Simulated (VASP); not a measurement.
# ZrHg (P4/mmm) in VASP: single point with LDA

Aim: the single point of ZrHg with LDA.

All numbers are computed with VASP 6.6.1; they aren't measurements. Logs are shortened: lines on timing, memory, paths and dates and some standing lists are left out, and cuts for length are marked.

## (1) The cell of the first run

Symmetry: P4/mmm, No. 123, tetragonal system. Conventional cell: a = 3.147 Å, b = 3.147 Å, c = 4.170 Å, α = 90.00°, β = 90.00°, γ = 90.00°. Within 4.0 Å of Zr (site symmetry 4/mmm) lie 8 Hg at 3.05 Å and 4 Zr at 3.15 Å. Hg (site symmetry 4/mmm) has 8 Zr at 3.05 Å and 4 Hg at 3.15 Å within 4.0 Å.

## (2) Single point, LDA

INCAR

```
SYSTEM = ZrHg
PREC = Accurate
ENCUT = 500
EDIFF = 1E-6
ISMEAR = -1
SIGMA = 0.0272
LREAL = .FALSE.
LASPH = .TRUE.
NELM = 120
ALGO = Normal
ISIF = 2
LWAVE = .FALSE.
LCHARG = .FALSE.
GGA = CA
NBANDS = 19
GGA_COMPAT = .FALSE.
```

KPOINTS

```
regular mesh
0
G
  8 8 8
  0 0 0
```

POSCAR

```
ZrHg
1.0
    3.1470000000      0.0000000000      0.0000000000
    0.0000000000      3.1470000000      0.0000000000
    0.0000000000      0.0000000000      4.1700000000
Zr Hg
1 1
Direct
    0.5000000000      0.5000000000      0.5000000000
    0.0000000000      0.0000000000      0.0000000000
```

Potentials or basis: VASP PAW LDA potentials, release 64 (Zr_sv, Hg).

Launch:

```sh
$ cat potpaw_LDA.64/Zr_sv/POTCAR potpaw_LDA.64/Hg/POTCAR > POTCAR
$ mpirun -np 1 vasp_std > vasp.out
```

OUTCAR:

```text
SYSTEM = ZrHg
   PREC = Accurate
   ENCUT = 500
   EDIFF = 1E-6
   ISMEAR = -1
   LREAL = .FALSE.
   LASPH = .TRUE.
   NELM = 120
   ISIF = 2
   GGA = CA

 ion  position               nearest neighbor table
   1  0.500  0.500  0.500-   2 3.05   2 3.05   2 3.05   2 3.05   2 3.05   2 3.05   2 3.05   2 3.05

   2  0.000  0.000  0.000-   1 3.05   1 3.05   1 3.05   1 3.05   1 3.05   1 3.05   1 3.05   1 3.05

  LATTYP: Found a simple tetragonal cell.
 ALAT       =     3.1470000000
 C/A-ratio  =     1.3250714967

  Lattice vectors:

 A1 = (   3.1470000000,   0.0000000000,   0.0000000000)
 A2 = (   0.0000000000,   3.1470000000,   0.0000000000)
 A3 = (   0.0000000000,   0.0000000000,   4.1700000000)

Analysis of symmetry for initial positions (statically):
=====================================================================
 Subroutine PRICEL returns:
 Original cell was already a primitive cell.

 Routine SETGRP: Setting up the symmetry group for a
 simple tetragonal supercell.

 Subroutine GETGRP returns: Found 16 space group operations
 (whereof 16 operations were pure point group operations)
 out of a pool of 16 trial point group operations.

The static configuration has the point symmetry D_4h.

Analysis of symmetry for dynamics (positions and initial velocities):
=====================================================================
 Subroutine PRICEL returns:
 Original cell was already a primitive cell.

 Routine SETGRP: Setting up the symmetry group for a
 simple tetragonal supercell.

 Subroutine GETGRP returns: Found 16 space group operations
 (whereof 16 operations were pure point group operations)
 out of a pool of 16 trial point group operations.

The dynamic configuration has the point symmetry D_4h.

 Subroutine INISYM returns: Found 16 space group operations
 (whereof 16 operations are pure point group operations),
 and found     1 'primitive' translations

----------------------------------------------------------------------------------------

                                     Primitive cell

  volume of cell :      41.2980

  direct lattice vectors                    reciprocal lattice vectors
     3.147000000  0.000000000  0.000000000     0.317762949  0.000000000  0.000000000
     0.000000000  3.147000000  0.000000000     0.000000000  0.317762949  0.000000000
     0.000000000  0.000000000  4.170000000     0.000000000  0.000000000  0.239808153

  length of vectors
     3.147000000  3.147000000  4.170000000     0.317762949  0.317762949  0.239808153

  position of ions in fractional coordinates (direct lattice)
     0.500000000  0.500000000  0.500000000
     0.000000000  0.000000000  0.000000000

  ion indices of the primitive-cell ions
   primitive index   ion index
                 1           1
                 2           2

----------------------------------------------------------------------------------------

 KPOINTS: regular mesh

Automatic generation of k-mesh.
 Grid dimensions read from file:
 generate k-points for:    8    8    8

 Generating k-lattice:

  Cartesian coordinates                     Fractional coordinates (reciprocal lattice)
     0.039720369  0.000000000  0.000000000     0.125000000  0.000000000  0.000000000
     0.000000000  0.039720369  0.000000000     0.000000000  0.125000000  0.000000000
     0.000000000  0.000000000  0.029976019     0.000000000  0.000000000  0.125000000

  Length of vectors
     0.039720369  0.039720369  0.029976019

  Shift w.r.t. Gamma in fractional coordinates (k-lattice)
     0.000000000  0.000000000  0.000000000

 Subroutine IBZKPT returns following result:
 ===========================================

 Found     75 irreducible k-points:

 Following reciprocal coordinates:
            Coordinates               Weight
  0.000000  0.000000  0.000000      1.000000
  0.125000  0.000000  0.000000      4.000000
  0.250000  0.000000  0.000000      4.000000
  0.375000  0.000000  0.000000      4.000000
  0.500000  0.000000  0.000000      2.000000
  0.125000  0.125000  0.000000      4.000000
[... 16 lines left out ...]
  0.375000  0.125000  0.125000     16.000000
  0.500000  0.125000  0.125000      8.000000
 [... further k-points ...]
   k-points           NKPTS =     75   k-points in BZ     NKDIM =     75   number of bands    NBANDS=     19
   number of dos      NEDOS =    301   number of ions     NIONS =      2
   total plane-waves  NPLWV =  17280
   dimension x,y,z NGX =    24 NGY =   24 NGZ =   30
   dimension x,y,z NGXF=    48 NGYF=   48 NGZF=   60
   ions per type =               1   1
   NGX,Y,Z   is equivalent  to a cutoff of  12.68, 12.68, 11.96 a.u.
   NGXF,Y,Z  is equivalent  to a cutoff of  25.36, 25.36, 23.92 a.u.
 SYSTEM =  ZrHg
   PREC   = accura    normal or accurate (medium, high low for compatibility)
   ISTART =      0    job   : 0-new  1-cont  2-samecut
   ICHARG =      2    charge: 1-file 2-atom 10-const
   ISPIN  =      1    spin polarized calculation?
   LNONCOLLINEAR =      F non collinear calculations
   LSORBIT =      F    spin-orbit coupling
   LASPH  =      T    aspherical Exc in radial PAW
   ENCUT  =  500.0 eV  36.75 Ry    6.06 a.u.   5.74  5.74  7.60*2*pi/ulx,y,z
   NELM   =    120;   NELMIN=  2; NELMDL= -5     # of ELM steps
   EDIFF  = 0.1E-05   stopping-criterion for ELM
   LREAL  =      F    real-space projection
   EDIFFG = 0.1E-04   stopping-criterion for IOM
   NSW    =      0    number of steps for IOM
   IBRION =     -1    ionic relax: 0-MD 1-quasi-New 2-CG
   NFREE  =      0    steps in history (QN), initial steepest desc. (CG)
   ISIF   =      2    stress and relaxation
   ISYM   =      2    0-nonsym 1-usesym 2-fastsym
   POTIM  = 0.5000    time-step for ionic-motion
   TEBEG  =    0.0;   TEEND  =   0.0 temperature during run
   PSTRESS=    0.0 pullay stress
   NELECT =      24.0000    total number of electrons
   NUPDOWN=      -1.0000    fix difference up-down
   EMIN   =  10.00;   EMAX   =-10.00  energy-range for DOS
   EFERMI =   0.00;   METHOD = LEGACY
   ISMEAR =    -1;   SIGMA  =   0.03  broadening in eV -4-tet -1-fermi 0-gaus
   EFERMI_NEDOS =   21; number of points for ismear=-14 and -15
   IALGO  =     38    algorithm
   IMIX   =      4    mixing-type and parameters
     AMIX     =   0.40;   BMIX     =  1.00
     AMIX_MAG =   1.60;   BMIX_MAG =  1.00
  volume/ion in A,a.u.               =      20.65       139.35
  Fermi-wavevector in a.u.,A,eV,Ry     =   1.366162  2.581671 25.393879  1.866397
  Thomas-Fermi vector in A             =   2.492326
   LORBIT       =      0    0 simple, 1 ext, 2 COOP (PROOUT), +10 PAW based schemes
   GGA     = CA    functional components
   LHFCALC =     F    Hartree Fock is set to
   AEXX    =    0.0000 exact exchange contribution
   IVDW    =     0    specifies the selected vdW correction
   LEPSILON=     F    determine dielectric tensor
   LRPA    =     F    only Hartree local field effects (RPA)
 non-spin polarized calculation
  energy-cutoff  :      500.00
  volume of cell :       41.30
 maximum number of plane-waves:      1070
 NGX is ok and might be reduce to    24

 number of electron      24.0000000 magnetization

 Free energy of the ion-electron system (eV)
  ---------------------------------------------------
  ext. energy  EPLUGINS =         0.00000000
  ---------------------------------------------------
  free energy    TOTEN  =       -10.94067015 eV

  energy without entropy =      -10.93420435  energy(sigma->0) =      -10.93743725

 E-fermi :   7.0742     XC(G=0): -11.9125

 val. band max:        7.0688785105   @ k =   0.3750   0.2500   0.0000
 cond. band min:       7.1028952797   @ k =   0.2500   0.0000   0.1250
 fundamental gap:      0.0340167692
 Fermi energy:         7.0741744138

 k-point     1 :       0.0000    0.0000    0.0000
  band No.  band energies     occupation
      1     -41.6114      2.00000
      2     -19.8991      2.00000
      3     -19.4359      2.00000
      4     -19.4359      2.00000
      5      -1.8597      2.00000
      6      -1.2468      2.00000
[... 11 lines left out ...]
     18      14.8293      0.00000
     19      15.6095      0.00000

 k-point     2 :       0.1250    0.0000    0.0000
  band No.  band energies     occupation
      1     -41.6026      2.00000
      2     -19.8898      2.00000
      3     -19.5326      2.00000
      4     -19.4280      2.00000
      5      -1.5817      2.00000
      6      -1.1056      2.00000
[... 11 lines left out ...]
     18      15.6425      0.00000
     19      16.4064      0.00000

 k-point     3 :       0.2500    0.0000    0.0000
  band No.  band energies     occupation
      1     -41.5813      2.00000
      2     -19.8673      2.00000
      3     -19.7599      2.00000
      4     -19.4088      2.00000
      5      -1.2031      2.00000
      6      -0.5382      2.00000
[... 11 lines left out ...]
     18      16.2789      0.00000
     19      17.3796      0.00000

 k-point     4 :       0.3750    0.0000    0.0000
  band No.  band energies     occupation
      1     -41.5599      2.00000
      2     -19.9791      2.00000
      3     -19.8447      2.00000
      4     -19.3896      2.00000
      5      -1.0310      2.00000
      6      -0.5438      2.00000
[... 11 lines left out ...]
     18      15.4878      0.00000
     19      18.8856      0.00000

 k-point     5 :       0.5000    0.0000    0.0000
  band No.  band energies     occupation
      1     -41.5510      2.00000
      2     -20.0677      2.00000
      3     -19.8353      2.00000
      4     -19.3816      2.00000
      5      -0.9706      2.00000
      6      -0.6152      2.00000
[... 11 lines left out ...]
     18      16.9294      0.00000
     19      18.3020      0.00000
[... 334 lines left out ...]
      2     -19.8883      2.00000
      3     -19.5292      2.00000
      4     -19.5176      2.00000
      5      -1.1962      2.00000
      6      -0.9979      2.00000
[... 11 lines left out ...]
     18      14.6060      0.00000
     19      17.8340      0.00000

 k-point    22 :       0.2500    0.1250    0.1250
  band No.  band energies     occupation
      1     -41.5725      2.00000
      2     -19.8638      2.00000
      3     -19.7478      2.00000
      4     -19.5014      2.00000
      5      -0.9370      2.00000
      6      -0.4940      2.00000
[... 11 lines left out ...]
     18      15.5248      0.00000
     19      17.9029      0.00000

 k-point    23 :       0.3750    0.1250    0.1250
  band No.  band energies     occupation
      1     -41.5513      2.00000
      2     -19.9641      2.00000
      3     -19.8390      2.00000
      4     -19.4798      2.00000
      5      -0.8132      2.00000
      6      -0.6444      2.00000
[... 11 lines left out ...]
     18      16.9808      0.00000
     19      17.3899      0.00000

 k-point    24 :       0.5000    0.1250    0.1250
  band No.  band energies     occupation
      1     -41.5425      2.00000
      2     -20.0515      2.00000
      3     -19.8288      2.00000
      4     -19.4708      2.00000
      5      -0.7510      2.00000
      6      -0.7287      2.00000
[... 11 lines left out ...]
     18      16.2901      0.00000
     19      17.8558      0.00000

 [... further k-points ...]

------------------------ aborting loop because EDIFF is reached ----------------------------------------

  FORCE on cell =-STRESS in cart. coord.  units (eV):
  Direction    XX          YY          ZZ          XY          YZ          ZX
  --------------------------------------------------------------------------------------
  -------------------------------------------------------------------------------------
  Total       -1.0426441     -1.0426441     -0.4735975      0.0000000      0.0000000      0.0000000
  in kB      -40.4498686    -40.4498686    -18.3734384      0.0000000      0.0000000      0.0000000
  external PRESSURE =     -33.0910585 kB  Pullay stress =       0.0000000 kB

 VOLUME and BASIS-vectors are now :
 -----------------------------------------------------------------------------
  energy-cutoff  :      500.00
  volume of cell :       41.30
      direct lattice vectors                 reciprocal lattice vectors
     3.147000000  0.000000000  0.000000000     0.317762949  0.000000000  0.000000000
     0.000000000  3.147000000  0.000000000     0.000000000  0.317762949  0.000000000
     0.000000000  0.000000000  4.170000000     0.000000000  0.000000000  0.239808153

 POSITION                                       TOTAL-FORCE (eV/Angst)
 -----------------------------------------------------------------------------------
      1.57350      1.57350      2.08500         0.000000      0.000000      0.000000
      0.00000      0.00000      0.00000         0.000000      0.000000      0.000000
 -----------------------------------------------------------------------------------
    total drift:                                0.000000      0.000000     -0.000000

  FREE ENERGIE OF THE ION-ELECTRON SYSTEM (eV)
  ---------------------------------------------------
  free  energy   TOTEN  =       -10.9406701545 eV

  energy  without entropy=      -10.9342043496  energy(sigma->0) =      -10.93743725
```

Wall time 18 s (1 thread of Intel Xeon 8481C, shared host); peak memory 0.18 GiB.

What came out:

```
Free energy            : -10.9407 eV
Pressure               : -3.3 GPa
Band gap on the k mesh : zero (bands 12 and 13 overlap by 1.44 eV)
```

Levels at points of the mesh, in eV from the Fermi level:
| k point | band 8 | band 9 | band 10 | band 11 | band 12 | band 13 | band 14 | band 15 | band 16 | band 17 |
| --- | --- | --- | --- | --- | --- | --- | --- | --- | --- | --- |
| (0.00, 0.00, 0.00) | -7.16 | -7.16 | -6.73 | -0.82 | -0.54 | 1.67 | 3.29 | 3.29 | 4.25 | 7.76 |
| (0.50, 0.00, 0.00) | -7.22 | -6.99 | -3.76 | -3.75 | -1.40 | -0.63 | 1.64 | 3.04 | 6.08 | 7.46 |
| (0.50, 0.50, 0.00) | -7.62 | -6.12 | -3.01 | 0.47 | 0.47 | 1.68 | 1.68 | 1.80 | 4.59 | 5.74 |
| (0.00, 0.00, 0.50) | -7.07 | -6.71 | -6.27 | -4.45 | -1.17 | 1.32 | 1.83 | 1.83 | 4.13 | 11.68 |
| (0.50, 0.00, 0.50) | -7.14 | -7.02 | -4.33 | -1.30 | -0.45 | -0.08 | 2.46 | 3.10 | 3.32 | 5.20 |
| (0.50, 0.50, 0.50) | -6.85 | -6.12 | -2.77 | -2.19 | -2.19 | -0.12 | 2.81 | 5.76 | 6.82 | 6.82 |

Caveat: the cell stands under tension; spin-orbit coupling is left out, which moves the levels of the heavy elements.

The gap in the log of VASP goes by the Fermi energy; the results here count the filled bands.